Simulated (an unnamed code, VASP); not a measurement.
**Ga2BSb3: VASP beside the unnamed code**

Contents of INCAR:

```
  PREC = Accurate
  ENCUT = 520
  EDIFF = 1E-6
  ISMEAR = 0
  SIGMA = 0.1
  LREAL = False
  LASPH = True
  NELM = 80
  ALGO = Normal
  ISIF = 2
  LWAVE = False
  LCHARG = False
  GGA = PE
  NBANDS = 31
```

The input KPOINTS:

```
Automatic mesh
0
Gamma
  3 3 6
```

POSCAR

```
Ga2BSb3
1.0
    6.3477687000      0.0000000000      0.0000000000
   -3.1738843500      5.4973289500      0.0000000000
    0.0000000000      0.0000000000      3.7069831900
Ga B Sb
2 1 3
Direct
    0.3333333300      0.6666666700      0.5000000000
    0.6666666700      0.3333333300      0.5000000000
    0.0000000000      0.0000000000      0.5000000000
    0.0000000000      0.5000000000      0.0000000000
    0.5000000000      0.0000000000      0.0000000000
    0.5000000000      0.5000000000      0.0000000000
```

Input for the unnamed code:

```yaml
crystal:
  lattice:
    - [6.3477687, 0.0, 0.0]
    - [-3.17388435, 5.49732895, 0.0]
    - [0.0, 0.0, 3.70698319]
  atoms:
    - { symbol: Ga, position: [0.33333333, 0.66666667, 0.5] }
    - { symbol: Ga, position: [0.66666667, 0.33333333, 0.5] }
    - { symbol: B, position: [0.0, 0.0, 0.5] }
    - { symbol: Sb, position: [0.0, 0.5, 0.0] }
    - { symbol: Sb, position: [0.5, 0.0, 0.0] }
    - { symbol: Sb, position: [0.5, 0.5, 0.0] }
basis:
  ecutwfc: 420
kpoints:
  mp_grid: { grid: [3, 3, 6] }
hamiltonian:
  xc: pbe
scf:
  occupations: { method: gaussian, width: 0.1 }
  lower_state_search: "off"
output:
  forces: true
  stress: true
  eigenvalues: true
```

Change from the starting cell: species swapped into the TbB2Rh3 type (P6/mmm, No. 191).

Alike in both runs: task single point; functional PBE; k mesh 3 × 3 × 6; occupations gaussian, width 0.1 eV; no spin polarisation.

```csv
,VASP,unnamed code
version,VASP 6.6.1,unnamed code
potentials or method,"VASP PAW PBE potentials, release 64 (Ga_d, B, Sb)","scalar-relativistic, plane waves, PAW"
plane-wave cutoff (eV),520,420
valence electrons in the cell,44,74
```

```tsv
	VASP	unnamed code	unnamed code less VASP
gap on the k mesh at the Fermi level (eV)	none	none	-
pressure (GPa)	20.2	20.1	-0.12
traceless stress, the component that is largest in VASP (GPa)	1.69	1.63	-0.055
```

A gap of «none» marks a metal or a gap that the smearing closes. With one functional, cell and mesh, what is left measures potentials, basis and numerics. VASP's potentials hold 44 valence electrons a cell and the unnamed code's 74, so a difference there can come from the potentials and not from the codes.

The k mesh is coarse, so the values compare programs but aren't converged. Spin-orbit coupling is off throughout.

How long it took:

|  | VASP | unnamed code |
| --- | --- | --- |
| wall time | not given | 7.9 s |
| run on | 1 core | 1 thread |
| processor | Intel Xeon 6975P-C (Granite Rapids) | Intel Xeon at 2.7 GHz |
| launch command | `mpirun -np 1 vasp_std > vasp.out` | `dft run input.yaml --threads 1 --pin off --max-ram 2560MiB --backend cpu --events-out ev --progress --plain --runs-dir out` |

Each run was timed once on a shared host, so it is rough. A time includes anything else that the run computed. The unnamed code was a development build. These times show the scale of the cost.
